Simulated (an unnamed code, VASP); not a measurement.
# Two plane-wave programs on Bi

```
Bi
1.0
     0.00000    2.54219    2.54219
     2.54219    0.00000    2.54219
     2.54219    2.54219    0.00000
Bi
1
Direct
  0.00000 0.00000 0.00000
```

Alike in both runs: functional PBE; k mesh 14 × 14 × 14; occupations fermi-dirac, width 0.05 eV; non-collinear spin, spin-orbit coupling.

The unnamed code relaxed the structure, and its values are those at the end. VASP's run is a single point on that final structure, the one shown.

|  | VASP | unnamed code |
| --- | --- | --- |
| version | VASP 6.6.1 | unnamed code |
| potentials or method | VASP PAW PBE potentials, release 64 (Bi_d) | PAW with the unnamed code's default frozen-core files, fully relativistic files with spin-orbit coupling |
| plane-wave cutoff (eV) | 520 | 420 |
| valence electrons in the cell | 15 | 15 |

|  | VASP | unnamed code | unnamed code less VASP |
| --- | --- | --- | --- |
| pressure (GPa) | -0.3 | 0.0 | +0.29 |

Run times:

- unnamed code: 12 s of wall time on 2 threads of an Arm Neoverse V1, started by `dft run input.yaml --threads 2 --pin off --max-ram 6144MiB --backend cpu --events-out ev --progress --plain --runs-dir out`.

Each time is that of a single run on a shared host, so it is rough. The unnamed code's time covers its whole relaxation, of 3 steps. The unnamed code was a development build.
